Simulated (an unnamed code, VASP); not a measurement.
**Two plane-wave programs on Cd4S3**

```
CELL_PARAMETERS angstrom
5.67679 0.00000 0.00000
0.00000 5.67679 0.00000
0.00000 0.00000 5.67679
ATOMIC_POSITIONS crystal
Cd 0.28429 0.71571 0.28429
Cd 0.71571 0.28429 0.28429
Cd 0.28429 0.28429 0.71571
Cd 0.71571 0.71571 0.71571
S 0.00000 0.00000 0.50000
S 0.50000 0.00000 0.00000
S 0.00000 0.50000 0.00000
```

Change from the starting cell: species swapped into the Sn3As4 type (P-43m, No. 215).

Alike in both runs: task relaxation of cell and atoms; functional PBE; k mesh 3 × 3 × 3; occupations gaussian, width 0.2 eV; no spin polarisation.

|  | VASP | unnamed code |
| --- | --- | --- |
| version | VASP 6.6.1 | unnamed code |
| potentials or method | VASP PAW PBE potentials, release 64 (Cd_sv_GW, S) | scalar-relativistic, plane waves, PAW |
| plane-wave cutoff (eV) | 630 | 420 |
| valence electrons in the cell | 98 | 98 |

The unnamed code gave:

| Item | Value |
| --- | --- |
| gap on the k mesh at the Fermi level, each at its own relaxed structure (eV) | 1.72 |
| relaxed volume (Å³/atom) | 24.29 |
| relaxed length of the cell vector where the two differ most in proportion (Å) | 5.540 |

Question: Which values does VASP return?

Answer: gap on the k mesh at the Fermi level, each at its own relaxed structure (eV): 1.64; relaxed volume (Å³/atom): 24.99; relaxed length of the cell vector where the two differ most in proportion (Å): 5.592.

How long it took:

|  | VASP | unnamed code |
| --- | --- | --- |
| wall time | not given | 12 s |
| run on | 1 core | 1 thread |
| processor | Intel Xeon Platinum 8375C (Ice Lake) | Arm Neoverse V2 |
| launch command | `mpirun -np 1 vasp_std > vasp.out` | `dft run input.yaml --threads 1 --pin off --max-ram 2560MiB --backend cpu --events-out ev --progress --plain --runs-dir out` |

Each run was timed once on a shared host, so it is rough. The unnamed code's time covers its whole relaxation, of 3 steps. The unnamed code was a development build.
